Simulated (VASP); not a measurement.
# Y in VASP: single point with revPBE+D3(BJ)

Aim: the single point of Y with revPBE+D3(BJ).

Everything below comes from runs of VASP 6.6.1. Logs are shortened: lines on timing, memory, paths and dates and some standing lists are left out, and cuts for length are marked.

## Step 1: The cell of the first run

The cell holds a slab with vacuum, 3 atoms: a = 3.565 Å, b = 3.565 Å, c = 23.906 Å, α = 90.00°, β = 90.00°, γ = 120.00°.

## Step 2: Single point, revPBE+D3(BJ)

The input, INCAR:

```
PREC = Accurate ; ENCUT = 400
EDIFF = 1E-6 ; ISMEAR = 1
SIGMA = 0.1 ; LREAL = False
LASPH = True ; NELM = 120
ALGO = Normal ; ISIF = 2
LWAVE = False ; LCHARG = True
LDIPOL = True ; IDIPOL = 3
DIPOL = 0.5 0.5 0.410 ; GGA = RE
IVDW = 12 ; LELF = True
LVHAR = True ; LVACPOTAV = True
NBANDS = 24 ; GGA_COMPAT = False
NELMDL = -8
```

The input, KPOINTS:

```
Automatic mesh
0
Gamma
  12 12 1
```

The input, POSCAR:

```
Y
1.0
    3.5650564112      0.0000000000      0.0000000000
   -1.7825282056      3.0874294180      0.0000000000
    0.0000000000      0.0000000000     23.9056648651
Y
3
Direct
    0.6666666667      0.3333333333      0.2928176246
    0.3333333333      0.6666666667      0.4096179492
    0.6666666667      0.3333333333      0.5285175777
```

Potentials or basis: VASP PAW PBE potentials, release 64 (Y_sv).

On the command line:

```bash
cat potpaw_PBE.64/Y_sv/POTCAR > POTCAR
mpirun -np 1 vasp_std > vasp.out
```

OUTCAR:

```text
PREC = Accurate
   ENCUT = 400
   EDIFF = 1E-6
   ISMEAR = 1
   LREAL = False
   LASPH = True
   NELM = 120
   ISIF = 2
   GGA = RE
   IVDW = 12
   NELMDL = -8
 IVDW          = 12

 ion  position               nearest neighbor table
   1  0.667  0.333  0.293-   2 3.47   2 3.47   2 3.47
   2  0.333  0.667  0.410-   1 3.47   1 3.47   1 3.47   3 3.51   3 3.51   3 3.51
   3  0.667  0.333  0.529-   2 3.51   2 3.51   2 3.51

  LATTYP: Found a hexagonal cell.
 ALAT       =     3.5650564112
 C/A-ratio  =     6.7055502376

  Lattice vectors:

 A1 = (   3.5650564112,   0.0000000000,   0.0000000000)
 A2 = (  -1.7825282056,   3.0874294180,   0.0000000000)
 A3 = (   0.0000000000,   0.0000000000,  23.9056648651)

Analysis of symmetry for initial positions (statically):
=====================================================================
 Subroutine PRICEL returns:
 Original cell was already a primitive cell.

 Routine SETGRP: Setting up the symmetry group for a
 hexagonal supercell.

 Subroutine GETGRP returns: Found  6 space group operations
 (whereof  6 operations were pure point group operations)
 out of a pool of 24 trial point group operations.

The static configuration has the point symmetry C_3v.

Analysis of symmetry for dynamics (positions and initial velocities):
=====================================================================
 Subroutine PRICEL returns:
 Original cell was already a primitive cell.

 Routine SETGRP: Setting up the symmetry group for a
 hexagonal supercell.

 Subroutine GETGRP returns: Found  6 space group operations
 (whereof  6 operations were pure point group operations)
 out of a pool of 24 trial point group operations.

The dynamic configuration has the point symmetry C_3v.

 Subroutine INISYM returns: Found  6 space group operations
 (whereof  6 operations are pure point group operations),
 and found     1 'primitive' translations

----------------------------------------------------------------------------------------

                                     Primitive cell

  volume of cell :     263.1263

  direct lattice vectors                    reciprocal lattice vectors
     3.565056411  0.000000000  0.000000000     0.280500470  0.161947022  0.000000000
    -1.782528206  3.087429418  0.000000000     0.000000000  0.323894044  0.000000000
     0.000000000  0.000000000 23.905664865     0.000000000  0.000000000  0.041831089

  length of vectors
     3.565056411  3.565056411 23.905664865     0.323894044  0.323894044  0.041831089
[... 81 lines left out ...]
   IBRION =     -1    ionic relax: 0-MD 1-quasi-New 2-CG
   NFREE  =      0    steps in history (QN), initial steepest desc. (CG)
   ISIF   =      2    stress and relaxation
   ISYM   =      2    0-nonsym 1-usesym 2-fastsym
   POTIM  = 0.5000    time-step for ionic-motion
   TEBEG  =    0.0;   TEEND  =   0.0 temperature during run
   PSTRESS=    0.0 pullay stress
   NELECT =      33.0000    total number of electrons
   NUPDOWN=      -1.0000    fix difference up-down
   EMIN   =  10.00;   EMAX   =-10.00  energy-range for DOS
   EFERMI =   0.00;   METHOD = LEGACY
   ISMEAR =     1;   SIGMA  =   0.10  broadening in eV -4-tet -1-fermi 0-gaus
   EFERMI_NEDOS =   21; number of points for ismear=-14 and -15
   IALGO  =     38    algorithm
   IMIX   =      4    mixing-type and parameters
     AMIX     =   0.40;   BMIX     =  1.00
     AMIX_MAG =   1.60;   BMIX_MAG =  1.00
  volume/ion in A,a.u.               =      87.71       591.89
  Fermi-wavevector in a.u.,A,eV,Ry     =   0.819454  1.548544  9.136384  0.671505
  Thomas-Fermi vector in A             =   1.930262
   LORBIT       =      0    0 simple, 1 ext, 2 COOP (PROOUT), +10 PAW based schemes
   GGA     = RE    functional components
   LHFCALC =     F    Hartree Fock is set to
   AEXX    =    0.0000 exact exchange contribution
   IVDW    =    12    specifies the selected vdW correction
   LEPSILON=     F    determine dielectric tensor
   LRPA    =     F    only Hartree local field effects (RPA)
 non-spin polarized calculation
 Methfessel and Paxton  Order N= 1 SIGMA  =   0.10
  energy-cutoff  :      400.00
  volume of cell :      263.13
 maximum number of plane-waves:      4814
 NGX is ok and might be reduce to    24

 dipolmoment           0.000000      0.000000     -0.026104 electrons x Angstroem

 number of electron      32.9999999 magnetization

 dipolmoment           0.000000      0.000000      0.002028 electrons x Angstroem

 Free energy of the ion-electron system (eV)
  ---------------------------------------------------
  ext. energy  EPLUGINS =         0.00000000
  ---------------------------------------------------
  free energy    TOTEN  =       -17.14726442 eV

  energy without entropy =      -17.15194252  energy(sigma->0) =      -17.14882379

 E-fermi :  -0.7250     XC(G=0):  -4.2169

 val. band max:       -0.7493821085   @ k =   0.2500   0.0000   0.0000
 cond. band min:      -0.6964708871   @ k =   0.3333   0.2500   0.0000
 fundamental gap:      0.0529112214
 Fermi energy:        -0.7250324729

 k-point     1 :       0.0000    0.0000    0.0000
  band No.  band energies     occupation
      1     -43.7622      2.00000
      2     -43.7129      2.00000
      3     -43.0410      2.00000
      4     -23.8622      2.00000
      5     -23.7804      2.00000
      6     -23.4922      2.00000
[... 502 lines left out ...]
     23       1.9325      0.00000
     24       2.7160      0.00000

------------------------ aborting loop because EDIFF is reached ----------------------------------------

 Edisp (eV)   -1.28528

 E8    (eV) :    -0.9921

  FORCE on cell =-STRESS in cart. coord.  units (eV):
  Direction    XX          YY          ZZ          XY          YZ          ZX
  --------------------------------------------------------------------------------------
  -------------------------------------------------------------------------------------
  Total      -0.52014    -0.52014    -0.34020     0.00000     0.00000    -0.00000
  in kB      -3.16717    -3.16717    -2.07147     0.00000     0.00000    -0.00000
  external pressure =       -2.80 kB  Pullay stress =        0.00 kB

 VOLUME and BASIS-vectors are now :
 -----------------------------------------------------------------------------
  energy-cutoff  :      400.00
  volume of cell :      263.13
      direct lattice vectors                 reciprocal lattice vectors
     3.565056411  0.000000000  0.000000000     0.280500470  0.161947022  0.000000000
    -1.782528206  3.087429418  0.000000000     0.000000000  0.323894044  0.000000000
     0.000000000  0.000000000 23.905664865     0.000000000  0.000000000  0.041831089

 POSITION                                       TOTAL-FORCE (eV/Angst)
 -----------------------------------------------------------------------------------
      1.78253      1.02914      7.00000         0.000000     -0.000000      0.008376
     -0.00000      2.05829      9.79219         0.000000     -0.000000      0.095218
      1.78253      1.02914     12.63456        -0.000000      0.000000     -0.103594
 -----------------------------------------------------------------------------------
    total drift:                               -0.000000      0.000000      0.001035

  FREE ENERGIE OF THE ION-ELECTRON SYSTEM (eV)
  ---------------------------------------------------
  free  energy   TOTEN  =       -18.4325427652 eV

  energy  without entropy=      -18.4372208585  energy(sigma->0) =      -18.43410213

 vacuum level on the upper side and lower side of the slab         2.465         2.434
```

It took 2.4 min on 1 thread of Intel Xeon (Emerald Rapids), shared host; peak memory 0.31 GiB.

What came out:

```yaml
Free_energy: -18.4325 eV
Largest_force: 0.104 eV/Å
Band_gap_on_the_k_mesh: zero (an odd number of electrons rules out a gap without spin polarisation)
Dispersion_energy_per_atom: -0.428 eV
```

Forces in eV/Å, atoms in the order of the input:
```
Y    0.000  0.000  0.008
Y    0.000  0.000  0.095
Y    0.000  0.000 -0.104
```

Levels at points of the mesh, in eV from the Fermi level:
| k point | band 14 | band 15 | band 16 | band 17 | band 18 | band 19 | band 20 | band 21 |
| --- | --- | --- | --- | --- | --- | --- | --- | --- |
| (0.00, 0.00, 0.00) | -3.45 | -2.28 | 0.12 | 0.25 | 0.90 | 1.66 | 1.66 | 1.67 |
| (0.50, 0.00, 0.00) | -1.54 | -1.29 | -0.51 | -0.20 | 0.52 | 0.79 | 1.43 | 1.79 |

Caveat: the PAW data sets were made with another functional, which shifts forces and pressure a little.

The gap in the log of VASP goes by the Fermi energy; the results here count the filled bands.